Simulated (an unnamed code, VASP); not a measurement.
**Sc2Ga4S: VASP beside the unnamed code**

```
Sc Ga S
1.0
     4.11715    0.00000    0.00000
    -2.05857    3.56555    0.00000
     0.00000    0.00000    9.43595
Sc Ga S
2 4 1
Direct
  0.33333 0.66667 0.13919
  0.66667 0.33333 0.86081
  0.00000 0.00000 0.63271
  0.33333 0.66667 0.69964
  0.00000 0.00000 0.36729
  0.66667 0.33333 0.30036
  0.00000 0.00000 0.00000
```

Alike in both runs: functional PBE; k mesh 5 × 5 × 2; occupations gaussian, width 0.2 eV; no spin polarisation.

The unnamed code relaxed the structure, and its values are those at the end. VASP's run is a single point on that final structure, the one shown.

|  | VASP | unnamed code |
| --- | --- | --- |
| version | VASP 6.6.1 | unnamed code |
| potentials or method | VASP PAW PBE potentials, release 64 (Sc_sv, Ga_d, S) | scalar-relativistic, plane waves, PAW |
| plane-wave cutoff (eV) | 520 | 420 |
| valence electrons in the cell | 80 | 80 |

```csv
,VASP,unnamed code,unnamed code less VASP
gap on the k mesh at the Fermi level (eV),none,none,-
pressure (GPa),0.4,0.2,-0.16
rms of the force components (eV/Å),0.029,0.029,+0.0008
```

A gap of «none» marks a metal or a gap that the smearing closes.

Time and hardware:

- unnamed code: 55 s of wall time on 1 thread of an Intel Xeon Platinum 8488C (Sapphire Rapids), started by `dft run input.yaml --threads 1 --pin off --max-ram 2560MiB --backend cpu --events-out ev --progress --plain --runs-dir out`.

Each run was timed once on a host shared with other jobs, which can slow it. The unnamed code's time covers its whole relaxation, of 13 steps. The unnamed code was a development build. These times show the scale of the cost.
